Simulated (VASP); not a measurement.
# Si in VASP: single point with PBE+D3(BJ)

Aim: the single point of Si with PBE+D3(BJ).

Program: VASP 6.6.1. These are calculated values, not measurements. Logs are shortened: lines on timing, memory, paths and dates and some standing lists are left out, and cuts for length are marked.

## 1. The cell of the first run

The cell holds a slab with vacuum, 4 atoms: a = 3.847 Å, b = 3.847 Å, c = 18.445 Å, α = 90.00°, β = 90.00°, γ = 120.00°.

## 2. Single point, PBE+D3(BJ) (layers slid over each other, then relaxed in part)

File INCAR:

```
SYSTEM = Si
PREC     = Accurate       ! precision mode
ENCUT    = 400            ! plane-wave cutoff, eV
EDIFF    = 1E-6           ! SCF threshold, eV
ISMEAR   = 0              ! smearing method
SIGMA    = 0.1            ! smearing width, eV
LREAL    = .False.        ! projectors in reciprocal space
LASPH    = .True.         ! aspherical terms in the spheres
NELM     = 120            ! most SCF steps
ALGO     = Normal         ! electronic algorithm
ISIF     = 2              ! what is computed and relaxed
LWAVE    = .False.        ! write WAVECAR
LCHARG   = .True.         ! write CHGCAR
LDIPOL   = .True.       
IDIPOL   = 3            
DIPOL    = 0.5 0.5 0.346
GGA      = PE             ! functional
IVDW     = 12             ! dispersion correction
LELF     = .True.         ! ELF
LVHAR    = .True.       
LVACPOTAV= .True.       
NBANDS   = 16             ! bands
GGA_COMPAT= .False.      
NELMDL   = -8
```

File KPOINTS:

```
Automatic mesh
0
Gamma
  9 9 1
  0 0 0
```

File POSCAR:

```
Si
1.0
    3.8472023583      0.0000000000      0.0000000000
   -1.9236011791      3.3317749758      0.0000000000
    0.0000000000      0.0000000000     18.4446971457
Si
4
Direct
    0.3333333333      0.6666666667      0.2805645358
    0.6666666667      0.3333333333      0.2439725610
    0.0000000000      1.1666666667      0.4477016442
    0.3333333333      0.8333333333      0.4111085282
```

Potentials or basis: VASP PAW PBE potentials, release 64 (Si).

On the command line:

```bash
cat potpaw_PBE.64/Si/POTCAR > POTCAR
mpirun -np 1 vasp_std > vasp.out
```

OUTCAR:

```text
SYSTEM = Si
   PREC = Accurate
   ENCUT = 400
   EDIFF = 1E-6
   ISMEAR = 0
   LREAL = .False.
   LASPH = .True.
   NELM = 120
   ISIF = 2
   GGA = PE
   IVDW = 12
   NELMDL = -8
 IVDW          = 12

 ion  position               nearest neighbor table
   1  0.333  0.667  0.281-   2 2.32   2 2.32   2 2.32   4 2.49
   2  0.667  0.333  0.244-   1 2.32   1 2.32   1 2.32
   3  0.000  0.167  0.448-   4 2.32   4 2.32   4 2.32
   4  0.333  0.833  0.411-   3 2.32   3 2.32   3 2.32   1 2.49

  LATTYP: Found a hexagonal cell.
 ALAT       =     3.8472023583
 C/A-ratio  =     4.7943142647

  Lattice vectors:

 A1 = (   3.8472023583,   0.0000000000,   0.0000000000)
 A2 = (  -1.9236011791,   3.3317749758,   0.0000000000)
 A3 = (   0.0000000000,   0.0000000000,  18.4446971457)

Analysis of symmetry for initial positions (statically):
=====================================================================
 Subroutine PRICEL returns:
 Original cell was already a primitive cell.

 Routine SETGRP: Setting up the symmetry group for a
 hexagonal supercell.

 Subroutine GETGRP returns: Found  2 space group operations
 (whereof  1 operations were pure point group operations)
 out of a pool of 24 trial point group operations.

The static configuration has the point symmetry C_1 .
 The point group associated with its full space group is S_2 .

Analysis of symmetry for dynamics (positions and initial velocities):
=====================================================================
 Subroutine PRICEL returns:
 Original cell was already a primitive cell.

 Routine SETGRP: Setting up the symmetry group for a
 hexagonal supercell.

 Subroutine GETGRP returns: Found  2 space group operations
 (whereof  1 operations were pure point group operations)
 out of a pool of 24 trial point group operations.

The dynamic configuration has the point symmetry C_1 .
 The point group associated with its full space group is S_2 .

 Subroutine INISYM returns: Found  2 space group operations
 (whereof  1 operations are pure point group operations),
 and found     1 'primitive' translations

----------------------------------------------------------------------------------------

                                     Primitive cell

  volume of cell :     236.4244

  direct lattice vectors                    reciprocal lattice vectors
     3.847202358  0.000000000  0.000000000     0.259929140  0.150070159  0.000000000
    -1.923601179  3.331774976  0.000000000     0.000000000  0.300140318  0.000000000
     0.000000000  0.000000000 18.444697146     0.000000000  0.000000000  0.054216125

  length of vectors
     3.847202358  3.847202358 18.444697146     0.300140318  0.300140318  0.054216125

  position of ions in fractional coordinates (direct lattice)
     0.333333333  0.666666667  0.280564536
     0.666666667  0.333333333  0.243972561
     0.000000000  0.166666667  0.447701644
     0.333333333  0.833333333  0.411108528

  ion indices of the primitive-cell ions
   primitive index   ion index
                 1           1
                 2           2
                 3           3
                 4           4

----------------------------------------------------------------------------------------

 KPOINTS: Automatic mesh

Automatic generation of k-mesh.
 Grid dimensions read from file:
 generate k-points for:    9    9    1

 Generating k-lattice:

  Cartesian coordinates                     Fractional coordinates (reciprocal lattice)
     0.028881016  0.016674462  0.000000000     0.111111111 -0.000000000  0.000000000
     0.000000000  0.033348924  0.000000000     0.000000000  0.111111111  0.000000000
     0.000000000  0.000000000  0.054216125     0.000000000  0.000000000  1.000000000

  Length of vectors
     0.033348924  0.033348924  0.054216125

  Shift w.r.t. Gamma in fractional coordinates (k-lattice)
     0.000000000  0.000000000  0.000000000

 Subroutine IBZKPT returns following result:
 ===========================================

 Found     41 irreducible k-points:

 Following reciprocal coordinates:
            Coordinates               Weight
  0.000000  0.000000  0.000000      1.000000
  0.111111  0.000000  0.000000      2.000000
  0.000000  0.111111  0.000000      2.000000
 -0.111111  0.111111  0.000000      2.000000
  0.222222 -0.000000  0.000000      2.000000
  0.000000  0.222222  0.000000      2.000000
[... 16 lines left out ...]
  0.333333  0.111111  0.000000      2.000000
 -0.111111  0.444444  0.000000      2.000000
 [... further k-points ...]
   k-points           NKPTS =     41   k-points in BZ     NKDIM =     41   number of bands    NBANDS=     16
   number of dos      NEDOS =    301   number of ions     NIONS =      4
   total plane-waves  NPLWV =  94080
   dimension x,y,z NGX =    28 NGY =   28 NGZ =  120
   dimension x,y,z NGXF=    56 NGYF=   56 NGZF=  240
   ions per type =               4
   NGX,Y,Z   is equivalent  to a cutoff of  12.10, 12.10, 10.82 a.u.
   NGXF,Y,Z  is equivalent  to a cutoff of  24.20, 24.20, 21.63 a.u.
 SYSTEM =  Si
   PREC   = accura    normal or accurate (medium, high low for compatibility)
   ISTART =      0    job   : 0-new  1-cont  2-samecut
   ICHARG =      2    charge: 1-file 2-atom 10-const
   ISPIN  =      1    spin polarized calculation?
   LNONCOLLINEAR =      F non collinear calculations
   LSORBIT =      F    spin-orbit coupling
   LASPH  =      T    aspherical Exc in radial PAW
   ENCUT  =  400.0 eV  29.40 Ry    5.42 a.u.   6.27  6.27 30.08*2*pi/ulx,y,z
   NELM   =    120;   NELMIN=  2; NELMDL= -8     # of ELM steps
   EDIFF  = 0.1E-05   stopping-criterion for ELM
   LREAL  =      F    real-space projection
   EDIFFG = 0.1E-04   stopping-criterion for IOM
   NSW    =      0    number of steps for IOM
   IBRION =     -1    ionic relax: 0-MD 1-quasi-New 2-CG
   NFREE  =      0    steps in history (QN), initial steepest desc. (CG)
   ISIF   =      2    stress and relaxation
   ISYM   =      2    0-nonsym 1-usesym 2-fastsym
   POTIM  = 0.5000    time-step for ionic-motion
   TEBEG  =    0.0;   TEEND  =   0.0 temperature during run
   PSTRESS=    0.0 pullay stress
   NELECT =      16.0000    total number of electrons
   NUPDOWN=      -1.0000    fix difference up-down
   EMIN   =  10.00;   EMAX   =-10.00  energy-range for DOS
   EFERMI =   0.00;   METHOD = LEGACY
   ISMEAR =     0;   SIGMA  =   0.10  broadening in eV -4-tet -1-fermi 0-gaus
   EFERMI_NEDOS =   21; number of points for ismear=-14 and -15
   IALGO  =     38    algorithm
   IMIX   =      4    mixing-type and parameters
     AMIX     =   0.40;   BMIX     =  1.00
     AMIX_MAG =   1.60;   BMIX_MAG =  1.00
  volume/ion in A,a.u.               =      59.11       398.87
  Fermi-wavevector in a.u.,A,eV,Ry     =   0.667141  1.260713  6.055636  0.445077
  Thomas-Fermi vector in A             =   1.741657
   LORBIT       =      0    0 simple, 1 ext, 2 COOP (PROOUT), +10 PAW based schemes
   GGA     = PE    functional components
   LHFCALC =     F    Hartree Fock is set to
   AEXX    =    0.0000 exact exchange contribution
   IVDW    =    12    specifies the selected vdW correction
   LEPSILON=     F    determine dielectric tensor
   LRPA    =     F    only Hartree local field effects (RPA)
 non-spin polarized calculation
 Gauss-broadening in eV      SIGMA  =   0.10
  energy-cutoff  :      400.00
  volume of cell :      236.42
 maximum number of plane-waves:      4311
 NGX is ok and might be reduce to    28

 dipolmoment           0.000000      0.000000     -0.000000 electrons x Angstroem

 number of electron      15.9999999 magnetization

 dipolmoment           0.000000      0.000000      0.000089 electrons x Angstroem

 Free energy of the ion-electron system (eV)
  ---------------------------------------------------
  ext. energy  EPLUGINS =         0.00000000
  ---------------------------------------------------
  free energy    TOTEN  =       -19.62257613 eV

  energy without entropy =      -19.61819274  energy(sigma->0) =      -19.62038444

 E-fermi :  -1.1702     XC(G=0):  -3.9960

 val. band max:       -1.1753738375   @ k =   0.2222   0.2222   0.0000
 cond. band min:      -1.0417380347   @ k =   0.3333   0.3333   0.0000
 fundamental gap:      0.1336358027
 Fermi energy:        -1.1701589156

 k-point     1 :       0.0000    0.0000    0.0000
  band No.  band energies     occupation
      1     -12.7195      2.00000
      2     -11.4841      2.00000
      3      -6.1855      2.00000
      4      -2.5966      2.00000
      5      -2.3491      2.00000
      6      -2.0347      2.00000
[... 8 lines left out ...]
     15       2.4603      0.00000
     16       3.2782      0.00000

 k-point     2 :       0.1111    0.0000    0.0000
  band No.  band energies     occupation
      1     -12.5754      2.00000
      2     -11.3401      2.00000
      3      -6.1210      2.00000
      4      -3.3387      2.00000
      5      -2.8509      2.00000
      6      -2.4289      2.00000
[... 8 lines left out ...]
     15       2.8704      0.00000
     16       3.4486      0.00000

 k-point     3 :       0.0000    0.1111    0.0000
  band No.  band energies     occupation
      1     -12.5732      2.00000
      2     -11.3407      2.00000
      3      -6.1265      2.00000
      4      -3.4070      2.00000
      5      -2.8370      2.00000
      6      -2.4328      2.00000
[... 8 lines left out ...]
     15       2.9797      0.00000
     16       3.4482      0.00000

 k-point     4 :      -0.1111    0.1111    0.0000
  band No.  band energies     occupation
      1     -12.5765      2.00000
      2     -11.3394      2.00000
      3      -6.1088      2.00000
      4      -3.3406      2.00000
      5      -2.7817      2.00000
      6      -2.6010      2.00000
[... 8 lines left out ...]
     15       2.8463      0.00000
     16       3.4310      0.00000

 k-point     5 :       0.2222   -0.0000    0.0000
  band No.  band energies     occupation
      1     -12.1499      2.00000
      2     -10.9157      2.00000
      3      -6.1990      2.00000
      4      -4.7694      2.00000
      5      -4.2776      2.00000
      6      -2.9779      2.00000
[... 8 lines left out ...]
     15       3.9144      0.00000
     16       4.0547      0.00000

 k-point     6 :       0.0000    0.2222    0.0000
  band No.  band energies     occupation
      1     -12.1391      2.00000
      2     -10.9186      2.00000
      3      -6.2726      2.00000
      4      -4.6673      2.00000
      5      -4.3560      2.00000
      6      -3.0352      2.00000
[... 8 lines left out ...]
     15       3.9720      0.00000
     16       4.2906      0.00000
[... 267 lines left out ...]
 k-point    21 :       0.1111    0.2222    0.0000
  band No.  band energies     occupation
      1     -11.7146      2.00000
      2     -10.5101      2.00000
      3      -6.8475      2.00000
      4      -5.3603      2.00000
      5      -4.6156      2.00000
      6      -3.7861      2.00000
[... 8 lines left out ...]
     15       3.9184      0.00000
     16       4.2269      0.00000

 k-point    22 :       0.3333   -0.1111    0.0000
  band No.  band energies     occupation
      1     -11.7437      2.00000
      2     -10.5004      2.00000
      3      -6.5784      2.00000
      4      -5.6661      2.00000
      5      -4.5725      2.00000
      6      -3.6502      2.00000
[... 8 lines left out ...]
     15       4.2861      0.00000
     16       4.4025      0.00000

 k-point    23 :       0.3333    0.1111    0.0000
  band No.  band energies     occupation
      1     -10.9585      2.00000
      2      -9.7723      2.00000
      3      -7.9088      2.00000
      4      -6.8559      2.00000
      5      -4.4348      2.00000
      6      -4.1000      2.00000
[... 8 lines left out ...]
     15       5.2240      0.00000
     16       5.4189      0.00000

 k-point    24 :      -0.1111    0.4444    0.0000
  band No.  band energies     occupation
      1     -10.9128      2.00000
      2      -9.8013      2.00000
      3      -7.9689      2.00000
      4      -6.8756      2.00000
      5      -4.2334      2.00000
      6      -4.0515      2.00000
[... 8 lines left out ...]
     15       5.0053      0.00000
     16       5.3551      0.00000

 [... further k-points ...]

------------------------ aborting loop because EDIFF is reached ----------------------------------------

 Edisp (eV)   -1.01922

 E8    (eV) :    -0.4438

  FORCE on cell =-STRESS in cart. coord.  units (eV):
  Direction    XX          YY          ZZ          XY          YZ          ZX
  --------------------------------------------------------------------------------------
  -------------------------------------------------------------------------------------
  Total      -0.77108    -0.81522    -0.04913     0.19077    -0.05907     0.42558
  in kB      -5.22541    -5.52448    -0.33294     1.29279    -0.40031     2.88401
  external pressure =       -3.69 kB  Pullay stress =        0.00 kB

 VOLUME and BASIS-vectors are now :
 -----------------------------------------------------------------------------
  energy-cutoff  :      400.00
  volume of cell :      236.42
      direct lattice vectors                 reciprocal lattice vectors
     3.847202358  0.000000000  0.000000000     0.259929140  0.150070159  0.000000000
    -1.923601179  3.331774976  0.000000000     0.000000000  0.300140318  0.000000000
     0.000000000  0.000000000 18.444697146     0.000000000  0.000000000  0.054216125

 POSITION                                       TOTAL-FORCE (eV/Angst)
 -----------------------------------------------------------------------------------
     -0.00000      2.22118      5.17493        -0.093179     -0.014745     -0.002385
      1.92360      1.11059      4.50000        -0.053574      0.025054      0.009232
     -0.32060      0.55530      8.25772         0.053574     -0.025054     -0.009232
     -0.32060      2.77648      7.58277         0.093179      0.014745      0.002385
 -----------------------------------------------------------------------------------
    total drift:                                0.000103     -0.000161      0.004781

  FREE ENERGIE OF THE ION-ELECTRON SYSTEM (eV)
  ---------------------------------------------------
  free  energy   TOTEN  =       -20.6417933234 eV

  energy  without entropy=      -20.6374099346  energy(sigma->0) =      -20.63960163

 vacuum level on the upper side and lower side of the slab         3.622         3.621
```

Run time: 3.2 min. Hardware: 1 thread of Intel Xeon 8481C, shared host; peak memory 0.32 GiB.

What came out:

```yaml
Free_energy: -20.6418 eV
Largest_force: 0.094 eV/Å
Band_gap_on_the_k_mesh: 0.03 eV (least direct gap 0.06 eV)
Dispersion_energy_per_atom: -0.255 eV
```

Forces on the atoms (eV/Å):
```
Si  -0.093 -0.015 -0.002
Si  -0.054  0.025  0.009
Si   0.054 -0.025 -0.009
Si   0.093  0.015  0.002
```

Levels at points of the mesh, in eV from the valence-band top:
| k point | band 5 | band 6 | band 7 | band 8 | band 9 | band 10 | band 11 | band 12 |
| --- | --- | --- | --- | --- | --- | --- | --- | --- |
| (0.00, 0.00, 0.00) | -1.14 | -0.83 | -0.72 | -0.46 | 1.37 | 2.31 | 2.34 | 3.00 |

Caveat: the cell differs from its parent crystal (layers slid over each other, then relaxed in part); the smearing spreads over this small gap.

The gap in the log of VASP goes by the Fermi energy; the results here count the filled bands.